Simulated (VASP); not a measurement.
Set up this calculation in VASP 6.6.1, as the native input.

* Task: single point
* Functional: r2SCAN
* Potentials or basis: VASP PAW PBE potentials, release 64 (P)
* Cutoff: 440 eV
* k mesh: 1 × 1 × 1
* Occupations: gaussian, width 0.01 eV
* Spin: no spin polarisation
* Dipole correction: no
* Further INCAR settings: ALGO = Normal; EDIFF = 1e-06; NBANDS = 18

The system is P4, in a box.

```
CELL_PARAMETERS angstrom
12.00000 0.00000 0.00000
0.00000 12.50000 0.00000
0.00000 0.00000 13.00000
ATOMIC_POSITIONS crystal
P 0.56472 0.56214 0.55975
P 0.56472 0.43786 0.44025
P 0.43528 0.56214 0.44025
P 0.43528 0.43786 0.55975
```

These files were run (other wordings do the same):

POSCAR

```
P
1.0
   12.0000000000      0.0000000000      0.0000000000
    0.0000000000     12.5000000000      0.0000000000
    0.0000000000      0.0000000000     13.0000000000
P
4
Direct
    0.5647236109      0.5621352518      0.5597455513
    0.5647236109      0.4378647482      0.4402544487
    0.4352763891      0.5621352518      0.4402544487
    0.4352763891      0.4378647482      0.5597455513
```

INCAR.step1

```
SYSTEM = P
ALGO = Normal
EDIFF = 1E-5
ENCUT = 440
GGA = PE
GGA_COMPAT = .False.
ISMEAR = 0
LASPH = .True.
LCHARG = .False.
LREAL = .False.
LWAVE = .True.
NBANDS = 18
NELM = 120
NELMDL = -8
PREC = Accurate
SIGMA = 0.01
```

INCAR.step2

```
SYSTEM = P
ALGO = Normal
EDIFF = 1E-6
ENCUT = 440
GGA_COMPAT = .False.
ISIF = 2
ISMEAR = 0
ISTART = 1
LASPH = .True.
LCHARG = .False.
LMIXTAU = .True.
LREAL = .False.
LWAVE = .False.
METAGGA = R2SCAN
NBANDS = 18
NELM = 120
PREC = Accurate
SIGMA = 0.01
```

KPOINTS

```
k-points
0
Gamma
  1 1 1
  0 0 0
```

Potentials or basis: VASP PAW PBE potentials, release 64 (P).

Launch:

```sh
$ cat potpaw_PBE.64/P/POTCAR > POTCAR
$ cp INCAR.step1 INCAR
$ mpirun -np 1 vasp_gam > vasp.out
$ cp INCAR.step2 INCAR
$ mpirun -np 1 vasp_gam > vasp.out
```

Results of the run:

```
Largest force                   : 0.455 eV/Å
Gap between the frontier levels : 5.37 eV
```

Caveat: the PAW data sets were made with another functional, which shifts forces and pressure a little.

It took 6.9 min on 1 thread of Intel Xeon 8481C, on a shared host, peak memory 1.3 GiB.
